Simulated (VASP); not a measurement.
Here is a VASP 6.6.1 calculation.

File INCAR:

```
PREC = Accurate
ENCUT = 500
EDIFF = 1E-6
ISMEAR = 0
SIGMA = 0.01
LREAL = F
LASPH = T
NELM = 120
ALGO = Normal
ISIF = 2
LWAVE = F
LCHARG = T
LELF = T
LVHAR = T
NBANDS = 35
GGA_COMPAT = F
```

The input KPOINTS:

```
regular mesh
0
Gamma
  6 6 2
```

POSCAR

```
MoS2
1.0
    3.1221685033      0.0000000000      0.0000000000
   -1.5610842516      2.7038772388      0.0000000000
    0.0000000000      0.0000000000     12.0760600819
Mo S
2 4
Direct
    0.3333333333      0.6666666667      0.2500000000
    0.6666666667      0.3333333333      0.7500000000
    0.3333333333      0.6666666667      0.6212940471
    0.6666666667      0.3333333333      0.1212940471
    0.3333333333      0.6666666667      0.8787059529
    0.6666666667      0.3333333333      0.3787059529
```

Potentials or basis: VASP PAW LDA potentials, release 64 (Mo_sv, S).

Command:

```sh
$ cat potpaw_LDA.64/Mo_sv/POTCAR potpaw_LDA.64/S/POTCAR > POTCAR
$ mpirun -np 1 vasp_std > vasp.out
```

(1) Predict the pressure.

(2) Predict the largest force.

Results:

(1) 0.1 GPa.

(2) 0.018 eV/Å.

Timing: the LDA single point behind this (6 atoms in its input) needed 32 s of wall time on one MPI rank of Intel Xeon 8481C. The host was shared with other jobs, which can slow a run.
